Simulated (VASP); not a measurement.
Write the native input for VASP 6.6.1 that does the following.

```yaml
Task: single point
Functional: PBE
Potentials_or_basis: VASP PAW PBE potentials, release 64 (Si, Mg, O)
Cutoff: 520 eV
k_mesh: 1 × 1 × 1
Occupations: fermi-dirac, width 0.01 eV
Spin: no spin polarisation
Dipole_correction: no
Further_INCAR_settings: ALGO = Normal; EDIFF = 1e-06; NBANDS = 77
```

The structure of MgSi7O15 (a cell with a defect) lies in POSCAR:

```
MgSi7O15
1.0
    0.0000000000      5.0813926200      7.0944097500
    5.0813926200      0.0000000000      7.0944097500
    5.0813926200      5.0813926200      0.0000000000
Si Mg O
7 1 15
Direct
    0.2595746013      0.2359800852      0.4502087730
    0.7535815061      0.7350332444      0.9291721482
   -0.1285505075      0.7001557774      0.2886111564
    0.5927963255      0.1544353945      0.5899951746
    0.4245416072      0.8517201707      0.3053439336
    0.9691339285      0.2820779852      0.8801384467
    0.0125086672     -0.0371015517      0.3128598142
    0.6558473327      0.4112108535      0.6273770681
    0.1805486154      0.1757847639      0.6976492201
    0.5312428900      0.7827934187      0.0826962864
    0.9290859223      0.8369796760      0.3132392574
    0.4706241563      0.2098249819      0.4208550776
    0.8546573467      0.7689060512      1.0468229605
    0.2333019343      0.8228865668      0.4004046577
    0.7721802425      0.3389379869      0.8379494231
    0.0499122748      0.0960771783      0.0872152908
    0.6444413627      0.6964770978      0.4169847862
    0.3200678601      0.0855988692      0.3137190249
    0.9199805042      0.4963818648      0.8967212724
    0.4697722915      0.3394672650      0.7041000002
    0.8157428482      0.1350148945      0.4606432697
    0.0613663644      0.4629887449      0.3604563838
    0.6858703980      0.9115866702      0.7189814869
```

The input as run:

INCAR

```
  PREC = Accurate
  ENCUT = 520
  EDIFF = 1E-6
  ISMEAR = -1
  SIGMA = 0.01
  LREAL = F
  LASPH = T
  NELM = 120
  ALGO = Normal
  ISIF = 2
  LWAVE = F
  LCHARG = T
  GGA = PE
  LELF = T
  LVHAR = T
  NBANDS = 77
  GGA_COMPAT = F
```

KPOINTS

```
Automatic mesh
0
Gamma
  1 1 1
```

Potentials or basis: VASP PAW PBE potentials, release 64 (Si, Mg, O).

Launch:

```bash
$ cat potpaw_PBE.64/Si/POTCAR potpaw_PBE.64/Mg/POTCAR potpaw_PBE.64/O/POTCAR > POTCAR
$ mpirun -np 1 vasp_gam > vasp.out
```

Results of the run:

```json
{"Pressure": "-2.3 GPa", "Largest force": "0.117 eV/Å"}
```

Caveat: the k points lie up to 0.98 Å⁻¹ apart, too coarse for converged energies, forces and pressures.

It took 3.1 min on 1 thread of Intel Xeon 8259CL, on a shared host, peak memory 0.56 GiB.
